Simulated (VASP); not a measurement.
Input of a VASP 6.6.1 run:

INCAR

```
  PREC = Accurate
  ENCUT = 520
  EDIFF = 1E-7
  ISMEAR = -1
  SIGMA = 0.1
  LREAL = F
  LASPH = T
  NELM = 100
  ALGO = Normal
  ISIF = 2
  LWAVE = F
  LCHARG = F
  GGA = PS
  NBANDS = 26
```

Contents of KPOINTS:

```
regular mesh
0
Gamma
  11 11 15
```

File POSCAR:

```
Mn
1.0
    3.7513202525      0.0000000000      0.0000000000
   -1.8756601262      3.2487386364      0.0000000000
    0.0000000000      0.0000000000      2.3546330732
Mn
3
Direct
    0.0000000000      1.0000000000      0.0000000000
    0.3333333333      0.6666666667      0.5000000000
    0.6666666667      0.3333333333      0.5000000000
```

Potentials or basis: VASP PAW PBE potentials, release 64 (Mn_pv).

The run is started by

```console
$ cat potpaw_PBE.64/Mn_pv/POTCAR > POTCAR
$ mpirun -np 1 vasp_std > vasp.out
```

(1) Estimate the band gap on the k mesh.

(2) What does it give for the pressure?

Results:

(1) zero (an odd number of electrons rules out a gap without spin polarisation).

(2) 30.4 GPa.

Caveat: the cell stands under pressure; the PAW data sets were made with another functional, which shifts forces and pressure a little; the run has no spin polarisation.

Run time: the PBEsol single point behind this (3 atoms in its input) took 2.6 min of wall time on one MPI rank of Intel Xeon 8259CL. The host was shared with other jobs.
